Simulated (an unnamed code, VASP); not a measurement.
## SnO in VASP and in the unnamed code

INCAR

```
  ALGO = Normal
  EDIFF = 1E-6
  ENCUT = 520
  GGA = PE
  ISIF = 2
  ISMEAR = 0
  LASPH = True
  LCHARG = False
  LREAL = False
  LWAVE = False
  NBANDS = 50
  NELM = 100
  PREC = Accurate
  SIGMA = 0.15
```

KPOINTS

```
k-points
0
Gamma
  12 12 5
```

File POSCAR:

```
SnO
1.0
   -3.8020000000      0.0000000000      0.0000000000
    0.0000000000     -3.8020000000      0.0000000000
    0.0000000000      0.0000000000      9.3720000000
Sn O
4 4
Direct
    0.0000000000      0.5000000000      0.8970749040
    0.0000000000      0.5000000000      0.3810697823
    0.5000000000      0.0000000000      0.1349353393
    0.5000000000      0.0000000000      0.6509404609
    0.0000000000      0.0000000000      0.7740076825
    0.0000000000      0.0000000000      0.2580025608
    0.5000000000      0.5000000000      0.7740076825
    0.5000000000      0.5000000000      0.2580025608
```

Input for the unnamed code:

```yaml
crystal:
  lattice:
    - [-3.802, 0.0, 0.0]
    - [0.0, -3.802, 0.0]
    - [0.0, 0.0, 9.372]
  atoms:
    - { symbol: Sn, position: [0.0, 0.5, 0.897074904] }
    - { symbol: Sn, position: [0.0, 0.5, 0.3810697823] }
    - { symbol: Sn, position: [0.5, 0.0, 0.1349353393] }
    - { symbol: Sn, position: [0.5, 0.0, 0.6509404609] }
    - { symbol: O, position: [0.0, 0.0, 0.7740076825] }
    - { symbol: O, position: [0.0, 0.0, 0.2580025608] }
    - { symbol: O, position: [0.5, 0.5, 0.7740076825] }
    - { symbol: O, position: [0.5, 0.5, 0.2580025608] }
basis:
  ecutwfc: 420
kpoints:
  mp_grid: { grid: [12, 12, 5] }
hamiltonian:
  xc: pbe
scf:
  occupations: { method: gaussian, width: 0.15 }
output:
  forces: true
  stress: true
  eigenvalues: true
```

Alike in both runs: task single point; functional PBE; k mesh 12 × 12 × 5; occupations gaussian, width 0.15 eV; no spin polarisation.

```csv
,VASP,unnamed code
version,VASP 6.6.1,unnamed code
potentials or method,"VASP PAW PBE potentials, release 64 (Sn_d, O)","scalar-relativistic, plane waves, PAW"
plane-wave cutoff (eV),520,420
valence electrons in the cell,80,80
```

The unnamed code gave:

* gap on the k mesh at the Fermi level (eV): none
* pressure (GPa): 4.8
* traceless stress, the component that is largest in VASP (GPa): -0.30
* rms of the force components (eV/Å): 0.100

What did VASP give for the same quantities?

gap on the k mesh at the Fermi level (eV): none; pressure (GPa): 5.0; traceless stress, the component that is largest in VASP (GPa): -0.28; rms of the force components (eV/Å): 0.131.

Atom by atom the forces differ by 0.034 eV/Å (rms over components). A gap of «none» marks a metal or a gap that the smearing closes. The functional is the same, so the differences come from potentials, cutoffs and numerics.

Time and hardware:

- unnamed code: 8.3 s of wall time on 2 threads of an Intel Xeon 6975P-C (Granite Rapids), started by `dft run input.yaml --threads 2 --pin off --max-ram 5120MiB --backend cpu --events-out ev --progress --plain --runs-dir out`.

Each run was timed once on a shared host, so it is rough. A run may also have computed things that aren't shown. The unnamed code was a development build.
